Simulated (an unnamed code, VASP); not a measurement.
Cd: VASP beside the unnamed code

INCAR

```
ALGO = Normal
EDIFF = 1E-6
EDIFFG = -0.04
ENCUT = 600
GGA = PE
IBRION = 2
ISIF = 3
ISMEAR = 0
LASPH = T
LCHARG = F
LREAL = F
LWAVE = F
NELM = 100
NSW = 90
PREC = Accurate
SIGMA = 0.1
```

Contents of KPOINTS:

```
k-points
0
Gamma
  4 4 4
```

POSCAR

```
Cd
1.0
   -3.6279528498      3.6279528498      3.6279528498
    3.6279528498     -3.6279528498      3.6279528498
    3.6279528498      3.6279528498     -3.6279528498
Cd
8
Direct
    0.2060000000      0.2060000000      0.2060000000
    0.5000000000      0.0000000000      0.2940000000
    0.2940000000      0.5000000000      0.0000000000
    0.0000000000      0.2940000000      0.5000000000
    0.7940000000      0.7940000000      0.7940000000
    0.5000000000      0.0000000000      0.7060000000
    0.7060000000      0.5000000000      0.0000000000
    0.0000000000      0.7060000000      0.5000000000
```

Input for the unnamed code:

```yaml
crystal:
  lattice:
    - [-3.6279528498, 3.6279528498, 3.6279528498]
    - [3.6279528498, -3.6279528498, 3.6279528498]
    - [3.6279528498, 3.6279528498, -3.6279528498]
  atoms:
    - { symbol: Cd, position: [0.206, 0.206, 0.206] }
    - { symbol: Cd, position: [0.5, 0.0, 0.294] }
    - { symbol: Cd, position: [0.294, 0.5, 0.0] }
    - { symbol: Cd, position: [0.0, 0.294, 0.5] }
    - { symbol: Cd, position: [0.794, 0.794, 0.794] }
    - { symbol: Cd, position: [0.5, 0.0, 0.706] }
    - { symbol: Cd, position: [0.706, 0.5, 0.0] }
    - { symbol: Cd, position: [0.0, 0.706, 0.5] }
basis:
  ecutwfc: 420
kpoints:
  mp_grid: { grid: [4, 4, 4] }
hamiltonian:
  xc: pbe
scf:
  occupations: { method: gaussian, width: 0.1 }
  lower_state_search: "off"
output:
  forces: true
  stress: true
  eigenvalues: true
relax:
  adjacent_minimum: "off"
  f_tol: 0.04
  max_steps: 70
  cell: { stress_tol: 0.4 }
```

Alike in both runs: task relaxation of cell and atoms; functional PBE; k mesh 4 × 4 × 4; occupations gaussian, width 0.1 eV; no spin polarisation.

|  | VASP | unnamed code |
| --- | --- | --- |
| version | VASP 6.6.1 | unnamed code |
| potentials or method | VASP PAW PBE potentials, release 64 (Cd), cutoff 600 eV | scalar-relativistic, plane waves, PAW |
| valence electrons in the cell | 96 | 160 |

```tsv
	VASP	unnamed code	unnamed code less VASP
gap on the k mesh at the Fermi level, each at its own relaxed structure (eV)	none	none	-
relaxed volume (Å³/atom)	32.17	32.03	-0.141
relaxed cell length with the largest relative difference (Å)	6.941	6.930	-0.0102
```

A gap of «none» marks a metal or a gap that the smearing closes. VASP's potentials hold 96 valence electrons a cell and the unnamed code's 160, so a difference there can come from the potentials and not from the codes.

Noted on VASP's run: the volume moved by over 15 %.
